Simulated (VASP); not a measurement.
# NiPNF: single point with r2SCAN+U

Crystal: NiPNF.

```
CELL_PARAMETERS angstrom
3.50804 0.00000 0.00000
0.00000 3.50804 0.00000
0.00000 0.00000 7.97756
ATOMIC_POSITIONS crystal
N 0.25000 0.25000 0.33343
N 0.75000 0.75000 0.66657
Ni 0.25000 0.75000 0.00000
Ni 0.75000 0.25000 0.00000
P 0.75000 0.75000 0.14440
P 0.25000 0.25000 0.85560
F 0.25000 0.75000 0.50000
F 0.75000 0.25000 0.50000
```

| Property | Result |
| --- | --- |
| Program | VASP 6.6.1 |
| Task | single point |
| Functional | r2SCAN |
| Potentials or basis | VASP PAW PBE potentials, release 64 (N, Ni, P, F) |
| Cutoff | 520 eV |
| k mesh | 7 × 7 × 3 |
| Occupations | fermi-dirac, width 0.1 eV |
| Spin | no spin polarisation |
| Hubbard terms | Ni d U = 4.58 eV |
| Dipole correction | no |
| Further INCAR settings | ALGO = Normal; EDIFF = 1e-06; NBANDS = 37 |

The pressure is -0.5 GPa. The largest force is 2.706 eV/Å, the band gap on the k mesh is zero (bands 27 and 28 overlap by 0.81 eV) and the valence electrons inside the program's atomic spheres are N 3.19; Ni 10.12; P 2.44; F 5.91.

Forces in eV/Å, atoms in the order of the input:
```
N    0.000  0.000  0.031
N    0.000  0.000 -0.031
Ni   0.000  0.000  0.000
Ni   0.000  0.000  0.000
P    0.000  0.000  2.706
P    0.000  0.000 -2.706
F    0.000  0.000  0.000
F    0.000  0.000  0.000
```

Stress tensor (GPa, compression positive):
```
 2.03  0.00  0.00
 0.00  2.03  0.00
 0.00  0.00 -5.48
```

Levels at points of the mesh, in eV from the Fermi level:
```tsv
k point	band 23	band 24	band 25	band 26	band 27	band 28	band 29	band 30	band 31	band 32
(0.00, 0.00, 0.00)	-1.15	-1.15	-0.84	-0.46	-0.32	-0.32	-0.01	0.75	0.75	2.89
```

Eigenvalues of the final occupation matrices:
| site | spin | trace | eigenvalues |
| --- | --- | --- | --- |
| site 3 d | 1 | 4.43 | 0.87 0.88 0.88 0.88 0.92 |
| site 3 d | 2 | 4.43 | 0.87 0.88 0.88 0.88 0.92 |
| site 4 d | 1 | 4.43 | 0.87 0.88 0.88 0.88 0.92 |
| site 4 d | 2 | 4.43 | 0.87 0.88 0.88 0.88 0.92 |

It took 3.4 min on 1 thread of Intel(R) Xeon(R) Platinum 8488C (Sapphire Rapids) (shared host), peak memory 0.25 GiB.

Caveat: the PAW data sets were made with another functional, which shifts forces and pressure a little; the run has no spin polarisation; U without spin polarisation on a metal has little footing. Spin polarisation is off, so any magnetic state and its effect on volume and gap are missing.
